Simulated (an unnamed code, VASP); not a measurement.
# CaF2 in VASP and in the unnamed code

```
Ca F
1.0
     3.74957    0.00000    0.00000
     0.00000    3.74957    0.00000
     0.00000    0.00000    3.02289
Ca F
1 2
Direct
  0.00000 0.00000 0.50000
  0.00000 0.50000 0.00000
  0.50000 0.00000 0.00000
```

Alike in both runs: task single point; functional PBE; k mesh 4 × 4 × 6; no spin polarisation.

```csv
,VASP,unnamed code
version,VASP 6.6.1,unnamed code
potentials or method,"VASP PAW PBE potentials, release 64 (Ca_sv, F), cutoff 600 eV","scalar-relativistic, plane waves, PAW"
occupations,"fermi-dirac, width 0.025852 eV",fermi-dirac
valence electrons in the cell,24,24
```

|  | VASP | unnamed code | unnamed code less VASP |
| --- | --- | --- | --- |
| gap on the k mesh at the Fermi level (eV) | 5.15 | 5.15 | +0.009 |
| least direct gap on the mesh (eV) | 5.74 | 5.75 | +0.009 |
| pressure (GPa) | -0.1 | -0.2 | -0.11 |
| traceless stress, the component that is largest in VASP (GPa) | 0.03 | -0.09 | -0.119 |

Time and hardware:

- unnamed code: 3 s of wall time on 1 thread (processor not recorded), started by `dft run input.yaml --threads 1 --pin off --max-ram 1331MiB --backend cpu --events-out ev --progress --plain --runs-dir out`.

Each run was timed once on a host shared with other jobs, which can slow it. A run may also have computed things that aren't shown. The unnamed code was a development build. These times show the scale of the cost.
